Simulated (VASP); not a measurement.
## HgTe (zincblende type): single point with LDA

Crystal: HgTe (zincblende type).

```
Hg Te
1.0
     0.00000    3.21694    3.21694
     3.21694    0.00000    3.21694
     3.21694    3.21694    0.00000
Hg Te
1 1
Direct
  0.00000 0.00000 0.00000
  0.25000 0.25000 0.25000
```

```json
{
 "Program": "VASP 6.6.1",
 "Task": "single point",
 "Functional": "LDA",
 "Potentials or basis": "VASP PAW LDA potentials, release 64 (Hg, Te)",
 "Cutoff": "500 eV",
 "k mesh": "11 × 11 × 11",
 "Occupations": "fermi-dirac, width 0.05 eV",
 "Spin": "no spin polarisation"
}
```

| Property | Result |
| --- | --- |
| Pressure | 0.3 GPa |
| Band gap on the k mesh | zero (filled and empty bands touch) |

Levels at points of the mesh, in eV from the Fermi level:
| k point | band 7 | band 8 | band 9 | band 10 | band 11 | band 12 |
| --- | --- | --- | --- | --- | --- | --- |
| (0.00, 0.00, 0.00) | -0.92 | -0.08 | -0.08 | -0.08 | 4.05 | 4.05 |

It took 33 s on 1 thread of Intel Xeon 8481C, with other jobs on the host, peak memory 0.21 GiB.

Caveat: semilocal functionals underestimate gaps, and a narrow one can read as zero; spin-orbit coupling is left out, which moves the levels of the heavy elements.
